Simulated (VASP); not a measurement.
Crystal: HoF2.

```
Ho F
1.0
    -3.39219    3.39219    2.77412
     3.39219   -3.39219    2.77412
     3.39219    3.39219   -2.77412
Ho F
2 4
Direct
  0.25000 0.25000 0.00000
  0.75000 0.75000 0.00000
  0.66619 0.83381 0.50000
  0.33381 0.16619 0.50000
  0.16619 0.66619 0.83239
  0.83381 0.33381 0.16761
```

The cell was generated, and may not be a known phase.

```yaml
Program: VASP 6.6.1
Task: relaxation of cell and atoms
Functional: PBE
Potentials_or_basis: VASP PAW PBE potentials, release 64 (Ho_3, F), 4f in core
Cutoff: 600 eV
k_mesh: 4 × 4 × 4
Occupations: gaussian, width 0.1 eV
Spin: no spin polarisation
```

At the start: pressure -11.7 GPa; volume 21.28 Å³/atom.

Q: How do energy, volume and symmetry change on relaxing?

A: Over 19 steps the energy falls by 878.1 meV/atom and the volume is 13.86 Å³/atom (-34.9 %); space group I4/mcm (No. 140, to 0.1 Å) before, P4/mmm (No. 123, to 0.1 Å).

The path:
```
step  energy change (eV)  largest force (eV/Å)  pressure (GPa)  volume (Å³)
   1              0.0000                1.1712          -11.65       127.69
   2             -4.0940                0.8084           -9.52        99.71
   3             -4.7570                0.5873           -4.69        88.66
   4             -4.7791                0.5432           -3.26        86.49
   5             -4.8829                0.3663            2.52        81.79
   6             -4.8848                0.3834            1.76        82.29
   7             -4.9330                0.3283            1.42        83.35
   8             -5.0126                0.2311           -0.01        86.12
   9             -5.0078                0.1745           -2.91        91.77
  10             -5.0363                0.1864           -1.38        88.72
  11             -5.0764                0.1446           -0.92        88.18
  12             -5.1182                0.1220           -1.12        87.21
  13             -5.2050                0.1115           -0.61        85.24
  14             -5.2349                0.0905            1.59        81.11
  15             -5.2673                0.0028            0.05        83.08
  16             -5.2680                0.0124            0.29        82.77
  17             -5.2680                0.0062            0.18        82.90
  18             -5.2674                0.0038           -0.78        83.53
  19             -5.2685                0.0053           -0.19        83.13
```

Final structure:
```
CELL_PARAMETERS angstrom
-2.59935 2.59935 3.07601
2.59935 -2.59935 3.07601
2.59935 2.59935 -3.07601
ATOMIC_POSITIONS crystal
Ho 0.25000 0.25000 0.00000
Ho 0.75000 0.75000 0.00000
F 0.75094 0.74906 0.50000
F 0.24906 0.25094 0.50000
F 0.25094 0.75094 0.00187
F 0.74906 0.24906 0.99813
```

Caveat: the k points lie up to 0.40 Å⁻¹ apart in the final cell, too coarse for converged energies and pressures of a metal; the volume moved by over 15 % at a fixed basis, so the end points are rough; the run has no spin polarisation.

Timing: the PBE cell relaxation behind this (6 atoms in its input) took 11 min on one MPI rank of Intel Xeon 6975P-C (Granite Rapids). Command: `mpirun -np 1 vasp_std > vasp.out`. The host was shared with other jobs.
